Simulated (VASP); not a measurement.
A run of VASP 6.6.1:

INCAR

```
SYSTEM = Al15SiN16
PREC     = Accurate       ! precision mode
ENCUT    = 520            ! plane-wave cutoff, eV
EDIFF    = 1E-6           ! SCF threshold, eV
ISMEAR   = 0              ! smearing method
SIGMA    = 0.01           ! smearing width, eV
LREAL    = Auto         
LASPH    = .True.         ! aspherical terms in the spheres
NELM     = 120            ! most SCF steps
ALGO     = Normal         ! electronic algorithm
ISIF     = 2              ! what is computed and relaxed
LWAVE    = .False.        ! write WAVECAR
LCHARG   = .False.        ! write CHGCAR
GGA      = PE             ! functional
NELECT   = 130.0        
NBANDS   = 86             ! bands
GGA_COMPAT= .False.
```

File KPOINTS:

```
Automatic mesh
0
Gamma
  1 1 1
  0.25 0.25 0.25
```

Contents of POSCAR:

```
Al15SiN16
1.0
    6.2595139128      0.0000000578      0.0000000000
   -3.1297570064      5.4208980350      0.0000000000
    0.0000000000      0.0000000000     10.0348065929
Al Si N
15 1 16
Direct
    0.3394191038      0.1589659565      0.2393743575
    0.3177342131      0.1797970240      0.7384639208
    0.1605662478      0.3378617790      1.0015094255
    0.3279759485      0.6683920040      0.2575813574
    0.1710149151      0.8357990163      0.4994591075
    0.3278671231      0.6824090153      0.7547485539
    0.1595321775      0.8373184768      0.9958333461
    0.8300235309      0.1704586346      0.2572189522
    0.6646030342      0.3270855809      0.4988807386
    0.8156821769      0.1702653630      0.7547863476
    0.6607521150      0.3387218341      0.9958826751
    0.8317058765      0.6667352102      0.2485351720
    0.6682795874      0.8293281022      0.5006959639
    0.8260090903      0.6718667064      0.7487674734
    0.6606530054      0.8372739880      1.0048832587
    0.1758703421      0.3186538505      0.5227353885
    0.4008595050      0.0978957433      0.4035574602
    0.1675674042      0.3313907662      0.1914890876
    0.3246821845      0.1734688597      0.9352249443
    0.1440715623      0.3542198107      0.7038631594
    0.3205251337      0.6323737740      0.4502551716
    0.1571046426      0.8222853354      0.1808467069
    0.3299116200      0.6749054733      0.9425102153
    0.1606683804      0.8399984582      0.6908990088
    0.8645200687      0.1772458241      0.4496838970
    0.6757722316      0.3412397756      0.1808402728
    0.8234566406      0.1681547118      0.9424620825
    0.6577664218      0.3370577041      0.6903225112
    0.8357155832      0.6622779226      0.4383565049
    0.6642637982      0.8345203242      0.1947721902
    0.8244643574      0.6735768182      0.9370607251
    0.6600672007      0.8381900027      0.6913926148
```

Potentials or basis: VASP PAW PBE potentials, release 64 (Al, Si, N).

Launch:

```bash
$ cat potpaw_PBE.64/Al/POTCAR potpaw_PBE.64/Si/POTCAR potpaw_PBE.64/N/POTCAR > POTCAR
$ mpirun -np 1 vasp_std > vasp.out
```

Hardware: 1 thread of AMD EPYC (Zen 3), on a shared host.

Problem. Estimate the wall time of this run.

Solution. Run time: 11 min on 1 thread of AMD EPYC (Zen 3), on a shared host, peak memory 0.45 GiB. Counts: scf iterations 16, k points 6.
